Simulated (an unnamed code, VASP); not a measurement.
# Two plane-wave programs on Sn2NO2

```
O Sn N
1.0
     3.83637    0.00000    0.00000
     0.00000    6.11394    0.00000
     0.00000    0.00000   23.22166
O Sn N
4 4 2
Direct
  0.00000 0.39373 0.17225
  0.50000 0.59060 0.23657
  0.00000 0.78914 0.30057
  0.50000 0.99148 0.36266
  0.50000 0.24626 0.20354
  0.00000 0.73807 0.20528
  0.50000 0.64848 0.33483
  0.00000 0.11897 0.33152
  0.75000 0.49148 0.49616
  0.75000 0.49148 0.54353
```

Alike in both runs: task single point; functional PBE; dispersion D3(BJ); k mesh 7 × 5 × 1; occupations gaussian, width 0.1 eV; no spin polarisation.

|  | VASP | unnamed code |
| --- | --- | --- |
| version | VASP 6.6.1 | unnamed code |
| potentials or method | VASP PAW PBE potentials, release 64 (O, Sn_d, N), cutoff 520 eV | scalar-relativistic, plane waves, PAW |
| valence electrons in the cell | 90 | 90 |

|  | VASP | unnamed code | unnamed code less VASP |
| --- | --- | --- | --- |
| gap on the k mesh at the Fermi level (eV) | 0.89 | 0.90 | +0.014 |
| least direct gap on the mesh (eV) | 0.94 | 0.96 | +0.016 |
| rms of the force components (eV/Å) | 0.628 | 0.332 | -0.2959 |

One of these differences is far larger than is usual between the two programs; its cause wasn't traced.

Noted on VASP's run: the standard files for N, O and F lose accuracy on very short bonds.

How long it took:

|  | VASP | unnamed code |
| --- | --- | --- |
| wall time | not given | 59 s |
| run on | 1 core | 2 threads |
| processor | Intel Xeon 8259CL | Arm Neoverse V1 |
| launch command | `mpirun -np 1 vasp_std > vasp.out` | `dft run input.yaml --threads 2 --pin off --max-ram 6144MiB --backend cpu --events-out ev --progress --plain --runs-dir out` |

Each time is that of a single run on a shared host, so it is rough. A run may also have computed things that aren't shown. The unnamed code was a development build. These times show the scale of the cost.
